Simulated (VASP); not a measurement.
Input of a VASP 6.6.1 run:

Contents of INCAR:

```
PREC     = Accurate       # precision mode
ENCUT    = 520            # plane-wave cutoff, eV
EDIFF    = 1E-6           # SCF threshold, eV
ISMEAR   = 1              # smearing method
SIGMA    = 0.149          # smearing width, eV
LREAL    = F              # projectors in reciprocal space
LASPH    = T              # aspherical terms in the spheres
NELM     = 60             # most SCF steps
ALGO     = Normal         # electronic algorithm
ISIF     = 2              # what is computed and relaxed
LWAVE    = F              # write WAVECAR
LCHARG   = T              # write CHGCAR
GGA      = PS             # functional
LELF     = T              # ELF
LVHAR    = T            
NBANDS   = 35             # bands
```

KPOINTS

```
Automatic mesh
0
Gamma
  12 12 4
```

POSCAR

```
MoS2
1.0
    3.1665563535      0.0000000000      0.0000000000
   -1.5832781768      2.7423182446      0.0000000000
    0.0000000000      0.0000000000     12.6699371631
Mo S
2 4
Direct
    0.3333333333      0.6666666667      0.2500000000
    0.6666666667      0.3333333333      0.7500000000
    0.3333333333      0.6666666667      0.6259932117
    0.6666666667      0.3333333333      0.1259932117
    0.3333333333      0.6666666667      0.8740067883
    0.6666666667      0.3333333333      0.3740067883
```

Potentials or basis: VASP PAW PBE potentials, release 64 (Mo_sv, S).

Run with:

```bash
$ cat potpaw_PBE.64/Mo_sv/POTCAR potpaw_PBE.64/S/POTCAR > POTCAR
$ mpirun -np 1 vasp_std > vasp.out
```

Problem. Predict the pressure.

Solution. -3.5 GPa.

Problem. Estimate the largest force.

Solution. 0.382 eV/Å.

Problem. What does it give for the band gap on the k mesh?

Solution. 1.00 eV (least direct gap 1.69 eV).

Forces in eV/Å, atoms in the order of the input:
```
Mo   0.000  0.000  0.000
Mo   0.000  0.000  0.000
S    0.000  0.000  0.382
S    0.000  0.000  0.382
S    0.000  0.000 -0.382
S    0.000  0.000 -0.382
```

Caveat: the cell stands under tension; the PAW data sets were made with another functional, which shifts forces and pressure a little; this functional lacks dispersion, which binds layers or chains, so the pressure and a relaxed spacing across them are unreliable. Expect the measured gap to be larger: semilocal functionals such as PBEsol lack the derivative discontinuity.

Run time: the PBEsol single point behind this (6 atoms in its input) needed 1.7 min of wall time on one MPI rank of Intel Xeon 8481C. The host was shared with other jobs, which can slow a run.
